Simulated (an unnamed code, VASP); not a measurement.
**Two plane-wave programs on Al3Cu**

```
Al Cu
1.0
     2.82977   -0.01726   -0.00835
    -0.01726    2.81143   -0.03921
    -0.02257   -0.10603    7.47787
Al Cu
3 1
Direct
  0.97289 0.00306 0.49566
  0.45945 0.48126 0.21037
  0.48526 0.46624 0.78288
  0.99962 0.97216 0.99885
```

Alike in both runs: task single point; functional LDA; k mesh 6 × 6 × 2; occupations fermi-dirac, width 0.1 eV; no spin polarisation.

|  | VASP | unnamed code |
| --- | --- | --- |
| version | VASP 6.6.1 | unnamed code |
| potentials or method | VASP PAW LDA potentials, release 64 (Al, Cu), cutoff 520 eV | plane waves, PAW |
| valence electrons in the cell | 20 | 28 |

```csv
,VASP,unnamed code,unnamed code less VASP
pressure (GPa),-3.1,-3.4,-0.35
"traceless stress, the component that is largest in VASP (GPa)",1.09,1.10,+0.005
rms of the force components (eV/Å),0.197,0.189,-0.0077
```

LDA's correlation is that of Perdew and Zunger in VASP and of Perdew and Wang (1992) in the unnamed code. Atom by atom the forces differ by 0.010 eV/Å (rms over components). VASP's potentials hold 20 valence electrons a cell and the unnamed code's 28, so a difference there can come from the potentials and not from the codes. The unnamed code's warnings: stress scf threshold loose.

The k mesh is coarse, so the values compare programs but aren't converged.
